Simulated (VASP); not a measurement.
A run of VASP 6.6.1 is set up as follows.

File INCAR:

```
SYSTEM = Al
PREC = Accurate
ENCUT = 500
EDIFF = 1E-6
ISMEAR = -1
SIGMA = 0.08
LREAL = .FALSE.
LASPH = .TRUE.
NELM = 120
ALGO = Normal
ISIF = 2
LWAVE = .FALSE.
LCHARG = .FALSE.
GGA = PE
NBANDS = 10
GGA_COMPAT = .FALSE.
```

File KPOINTS:

```
Automatic mesh
0
G
  9 9 9
  0 0 0
```

File POSCAR:

```
Al
1.0
    0.0000000000      3.0230587045      3.0230587045
    3.0230587045      0.0000000000      3.0230587045
    3.0230587045      3.0230587045      0.0000000000
Al
2
Direct
    0.0000000000      0.0000000000      0.0000000000
    0.2500000000      0.2500000000      0.2500000000
```

Potentials or basis: VASP PAW PBE potentials, release 64 (Al).

Run with:

```bash
$ cat potpaw_PBE.64/Al/POTCAR > POTCAR
$ mpirun -np 1 vasp_std > vasp.out
```

(1) What does it give for the band gap on the k mesh?

(2) What does it give for the pressure?

Results:

(1) zero (bands 3 and 4 overlap by 3.08 eV).

(2) 0.0 GPa.

Timing: a run of the PBE single point behind this (2 atoms in its input) took 8.3 s on one MPI rank of Intel Xeon 8481C. The host was shared, so the time is rough.
